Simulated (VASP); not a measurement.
Write the native input for VASP 6.6.1 that does the following.

```yaml
Task: single point
Functional: PBE
Potentials_or_basis: VASP PAW PBE potentials, release 64 (Zn, Cd, Se, S)
Cutoff: 500 eV
k_mesh: 3 × 3 × 2
Occupations: gaussian, width 0.15 eV
Spin: no spin polarisation
Dipole_correction: no
Further_INCAR_settings: ALGO = Normal; EDIFF = 1e-06; NBANDS = 46
```

The structure of ZnCd3Se3S lies in POSCAR:

```
ZnCd3Se3S
1.0
    5.0015217790     -0.0000000029      0.0000000000
   -2.5007608870      4.3314449197      0.0000000000
    0.0000000000      0.0000000000     10.3332520252
Zn Cd Se S
1 3 3 1
Direct
    0.6666666667      0.3333333333      0.0000000000
    0.0000000000      0.0000000000      0.0000000000
    0.3333333333      0.6666666667      0.0000000000
    0.0000000000      0.0000000000      0.5000000000
    0.3333333333      0.6666666667      0.2491919800
    0.3333333333      0.6666666667      0.7508080200
    0.3333333333      0.6666666667      0.5000000000
    0.6666666667      0.3333333333      0.5000000000
```

The cell was generated, and may not be a known phase.

The input as run:

INCAR

```
  PREC = Accurate
  ENCUT = 500
  EDIFF = 1E-6
  ISMEAR = 0
  SIGMA = 0.15
  LREAL = F
  LASPH = T
  NELM = 120
  ALGO = Normal
  ISIF = 2
  LWAVE = F
  LCHARG = F
  GGA = PE
  NBANDS = 46
  GGA_COMPAT = F
```

KPOINTS

```
regular mesh
0
Gamma
  3 3 2
```

Potentials or basis: VASP PAW PBE potentials, release 64 (Zn, Cd, Se, S).

Run with:

```sh
$ cat potpaw_PBE.64/Zn/POTCAR potpaw_PBE.64/Cd/POTCAR potpaw_PBE.64/Se/POTCAR potpaw_PBE.64/S/POTCAR > POTCAR
$ mpirun -np 1 vasp_std > vasp.out
```

It gave:

| Property | Result |
| --- | --- |
| Pressure | 0.4 GPa |
| Largest force | 0.038 eV/Å |
| Band gap on the k mesh | zero (bands 36 and 37 overlap by 0.16 eV) |

Caveat: the k points lie up to 0.48 Å⁻¹ apart; semilocal functionals underestimate gaps, and a narrow one can read as zero.

It took 86 s on 1 thread of Intel(R) Xeon(R) Processor (Emerald Rapids), with other jobs on the host, peak memory 0.33 GiB.
